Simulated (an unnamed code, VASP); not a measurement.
# P5N2: VASP beside the unnamed code

```
CELL_PARAMETERS angstrom
3.95547 0.00000 0.00000
0.00000 1.76945 0.00000
-0.87783 0.00000 5.60209
ATOMIC_POSITIONS crystal
P 0.21417 0.00000 0.57070
P 0.78583 0.00000 0.42930
P 0.64312 0.00000 0.71467
P 0.35688 0.00000 0.28533
P 0.50000 0.00000 0.00000
N 0.07349 0.00000 0.85242
N 0.92651 0.00000 0.14758
```

Alike in both runs: task relaxation of cell and atoms; functional PBE; k mesh 4 × 10 × 4; occupations gaussian, width 0.1 eV; no spin polarisation.

```csv
,VASP,unnamed code
version,VASP 6.6.1,unnamed code
potentials or method,"VASP PAW PBE potentials, release 64 (P, N), cutoff 600 eV","scalar-relativistic, plane waves, PAW"
valence electrons in the cell,35,35
```

The unnamed code gave:

```
gap on the k mesh at the Fermi level, each at its own relaxed structure (eV) : none
relaxed volume (Å³/atom)                                                     : 12.82
relaxed cell length with the largest relative difference (Å)                 : 2.591
```

Task: Estimate VASP's values.

Result: gap on the k mesh at the Fermi level, each at its own relaxed structure (eV): none; relaxed volume (Å³/atom): 12.09; relaxed cell length with the largest relative difference (Å): 2.515.

A gap of «none» marks a metal or a gap that the smearing closes. One of these differences is far larger than is usual between the two programs; its cause wasn't traced.

The k mesh is coarse, so the values compare programs but aren't converged. Noted on VASP's run: the volume moved by over 15 %.

How long it took:

|  | VASP | unnamed code |
| --- | --- | --- |
| wall time | not given | 208 s |
| run on | 1 core | 1 thread |
| processor | AMD EPYC 9R45 (Zen 5) | Arm Neoverse N1 |
| launch command | `mpirun -np 1 vasp_std > vasp.out` | `dft run input.yaml --threads 1 --pin off --max-ram 2560MiB --backend cpu --events-out ev --progress --plain --runs-dir out` |

Each time is that of a single run on a shared host, so it is rough. The unnamed code's time covers its whole relaxation, of 21 steps. The unnamed code was a development build. These times show the scale of the cost.
